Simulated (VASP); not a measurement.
Here is a VASP 6.6.1 calculation.

INCAR

```
SYSTEM = SrO
  PREC = Accurate
  ENCUT = 660
  EDIFF = 1E-8
  ISMEAR = 0
  SIGMA = 0.01
  LREAL = .FALSE.
  LASPH = .TRUE.
  NELM = 120
  ALGO = Normal
  ISIF = 2
  LWAVE = .FALSE.
  LCHARG = .FALSE.
  METAGGA = R2SCAN
  LMIXTAU = .TRUE.
  NBANDS = 15
  IBRION = 6
  NFREE = 2
  POTIM = 0.015
  NSW = 1
  GGA_COMPAT = .FALSE.
```

KPOINTS

```
regular mesh
0
G
  6 6 6
  0 0 0
```

Contents of POSCAR:

```
SrO
1.0
    0.0000000000      2.5799239628      2.5799239628
    2.5799239628      0.0000000000      2.5799239628
    2.5799239628      2.5799239628      0.0000000000
Sr O
1 1
Direct
    0.0000000000      0.0000000000      0.0000000000
    0.5000000000      0.5000000000      0.5000000000
```

Potentials or basis: VASP PAW PBE potentials, release 64 (Sr_sv, O).

Run with:

```console
$ cat potpaw_PBE.64/Sr_sv/POTCAR potpaw_PBE.64/O/POTCAR > POTCAR
$ mpirun -np 1 vasp_std > vasp.out
```

(1) What does it give for the highest phonon frequency at Γ, LO-TO splitting left out?

Answers

(1) 220 cm⁻¹.

Timing: the r2SCAN phonon run behind this took 4.9 min of wall time on one MPI rank of Intel Xeon 8481C. The host was shared with other jobs.
